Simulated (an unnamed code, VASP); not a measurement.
## K in VASP and in the unnamed code

```xyz
1
Lattice="4.0734 0.0000 0.0000 0.0000 4.3104 0.0000 0.0000 0.0000 4.4290" Properties=species:S:1:pos:R:3 pbc="T T T"
K     0.0000    0.0000    0.0000
```

Change from the starting cell: normal strain along x -0.0550, normal strain along z +0.0275.

Alike in both runs: task single point; functional r2SCAN; k mesh 10 × 10 × 10; occupations gaussian, width 0.15 eV; no spin polarisation.

|  | VASP | unnamed code |
| --- | --- | --- |
| version | VASP 6.6.1 | unnamed code |
| potentials or method | VASP PAW PBE potentials, release 64 (K_sv) | scalar-relativistic, plane waves, PAW |
| plane-wave cutoff (eV) | 520 | 500 |
| valence electrons in the cell | 9 | 9 |

```csv
,VASP,unnamed code,unnamed code less VASP
gap on the k mesh at the Fermi level (eV),none,none,-
pressure (GPa),0.1,0.1,+0.02
"traceless stress, the component that is largest in VASP (GPa)",0.53,0.53,-0.002
```

VASP's potentials were made for PBE, not for r2SCAN. A gap of «none» marks a metal or a gap that the smearing closes.

Run times:

|  | VASP | unnamed code |
| --- | --- | --- |
| wall time | not given | 4.7 s |
| run on | 1 core | 1 thread |
| processor | Intel Xeon Platinum 8488C (Sapphire Rapids) | AMD EPYC 9R45 (Zen 5) |
| launch command | `mpirun -np 1 vasp_std > vasp.out` | `dft run input.yaml --threads 1 --pin off --max-ram 2048MiB --backend cpu --events-out ev --progress --plain --runs-dir out` |

Each time is that of a single run on a host shared with other jobs, which can slow it. A run may also have computed things that aren't shown. The unnamed code was a development build. These times show the scale of the cost.
